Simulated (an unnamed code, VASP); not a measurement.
## Two plane-wave programs on PbS

```
Pb S
1.0
     2.11266    1.21975    3.45192
    -2.11266    1.21975    3.45192
     0.00000   -2.43949    3.45192
Pb S
1 1
Cartesian
  0.0000 0.0000 10.1545
  0.0000 0.0000 4.9193
```

Alike in both runs: task single point; functional PBE; k mesh 6 × 6 × 6; occupations gaussian, width 0.1 eV; no spin polarisation.

```csv
,VASP,unnamed code
version,VASP 6.6.1,unnamed code
potentials or method,"VASP PAW PBE potentials, release 64 (Pb_d, S)","scalar-relativistic, plane waves, PAW"
plane-wave cutoff (eV),500,420
valence electrons in the cell,20,20
```

The unnamed code gave:

| Quantity | Value |
| --- | --- |
| pressure (GPa) | 0.9 |
| rms of the force components (eV/Å) | 0.007 |

**Question.** Which values does VASP return?

**Answer.** Pressure (GPa): 0.8; rms of the force components (eV/Å): 0.007.

Atom by atom the forces differ by 0.000 eV/Å (rms over components).

Neither program's run includes spin-orbit coupling.

Cost of the runs:

- unnamed code: 5 s of wall time on 1 thread (processor not recorded), started by `dft run input.yaml --threads 1 --pin off --max-ram 1331MiB --backend cpu --events-out ev --progress --plain --runs-dir out`.

Each time is that of a single run on a shared host, so it is rough. A run may also have computed things that aren't shown. The unnamed code was a development build.
